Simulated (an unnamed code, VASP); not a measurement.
# Two plane-wave programs on BN

```
CELL_PARAMETERS angstrom
2.39031 0.00000 0.00000
-1.19516 2.07007 0.00000
0.00000 0.00000 7.03900
ATOMIC_POSITIONS crystal
B 0.33333 0.66667 0.25000
B 0.66667 0.33333 0.75000
N 0.33333 0.66667 0.75000
N 0.66667 0.33333 0.25000
```

Alike in both runs: task single point; functional LDA; k mesh 12 × 12 × 4; occupations gaussian, width 0.05 eV; no spin polarisation.

|  | VASP | unnamed code |
| --- | --- | --- |
| version | VASP 6.6.1 | unnamed code |
| potentials or method | VASP PAW LDA potentials, release 64 (B, N), cutoff 520 eV | scalar-relativistic, plane waves, PAW |
| valence electrons in the cell | 16 | 16 |

The unnamed code gave:

* gap on the k mesh at the Fermi level (eV): 4.39
* least direct gap on the mesh (eV): 4.86

Question: What did VASP give for the same quantities?

Answer: gap on the k mesh at the Fermi level (eV): 4.38; least direct gap on the mesh (eV): 4.85.

LDA's correlation is that of Perdew and Zunger in VASP and of Perdew and Wang (1992) in the unnamed code.

Cost of the runs:

|  | VASP | unnamed code |
| --- | --- | --- |
| wall time | not given | 1.7 s |
| run on | 1 core | 1 thread |
| processor | Intel Xeon Platinum 8375C (Ice Lake) | Intel Xeon 6975P-C (Granite Rapids) |
| launch command | `mpirun -np 1 vasp_std > vasp.out` | `dft run input.yaml --threads 1 --pin off --max-ram 2048MiB --backend cpu --events-out ev --progress --plain --runs-dir out` |

Each time is that of a single run on a shared host, so it is rough. A time includes anything else that the run computed. The unnamed code was a development build.
